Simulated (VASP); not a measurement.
Wanted: the native input for a VASP 6.6.1 run.

| Quantity | Value |
| --- | --- |
| Task | single point |
| Functional | r2SCAN |
| Potentials or basis | VASP PAW PBE potentials, release 64 (W_sv) |
| Cutoff | 520 eV |
| k mesh | 15 × 15 × 7 |
| Occupations | fermi-dirac, width 0.1 eV |
| Spin | no spin polarisation |
| Dipole correction | no |
| Further INCAR settings | ALGO = Normal; EDIFF = 1e-06; NBANDS = 21 |

Crystal: W.

```xyz
2
Lattice="2.7566 0.0000 0.0000 -1.3783 2.3873 0.0000 0.0000 0.0000 4.9555" Properties=species:S:1:pos:R:3 pbc="T T T"
W     0.0000    1.5915    1.2389
W     1.3783    0.7958    3.7166
```

This isn't the form of W at room conditions, which is bcc.

The input as run:

POSCAR

```
W
1.0
    2.7565853101      0.0000000000      0.0000000000
   -1.3782926551      2.3872729063      0.0000000000
    0.0000000000      0.0000000000      4.9555014515
W
2
Direct
    0.3333333333      0.6666666667      0.2500000000
    0.6666666667      0.3333333333      0.7500000000
```

INCAR.step1

```
SYSTEM = W
PREC = Accurate ; ENCUT = 520
ISMEAR = -1 ; SIGMA = 0.1
LREAL = .FALSE. ; LASPH = .TRUE.
NELM = 60 ; NBANDS = 21
GGA = PE ; ALGO = Normal
EDIFF = 1E-4 ; LWAVE = .TRUE.
LCHARG = .FALSE.
```

INCAR.step2

```
SYSTEM = W
PREC = Accurate ; ENCUT = 520
EDIFF = 1E-6 ; ISMEAR = -1
SIGMA = 0.1 ; LREAL = .FALSE.
LASPH = .TRUE. ; NELM = 60
ALGO = Normal ; ISIF = 2
LWAVE = .FALSE. ; LCHARG = .FALSE.
METAGGA = R2SCAN ; LMIXTAU = .TRUE.
NBANDS = 21 ; ISTART = 1
```

KPOINTS

```
Automatic mesh
0
G
  15 15 7
  0 0 0
```

Potentials or basis: VASP PAW PBE potentials, release 64 (W_sv).

Run with:

```console
$ cat potpaw_PBE.64/W_sv/POTCAR > POTCAR
$ cp INCAR.step1 INCAR
$ mpirun -np 1 vasp_std > vasp.out
$ cp INCAR.step2 INCAR
$ mpirun -np 1 vasp_std > vasp.out
```

Results of the run:

The pressure is 1.2 GPa and the band gap on the k mesh is zero (bands 14 and 15 overlap by 1.79 eV).

Caveat: the PAW data sets were made with another functional, which shifts forces and pressure a little; spin-orbit coupling is left out, which moves the levels of the heavy elements.

It took 2.2 min on 1 thread of Intel(R) Xeon(R) Platinum 8488C (Sapphire Rapids) (shared host), peak memory 0.2 GiB.
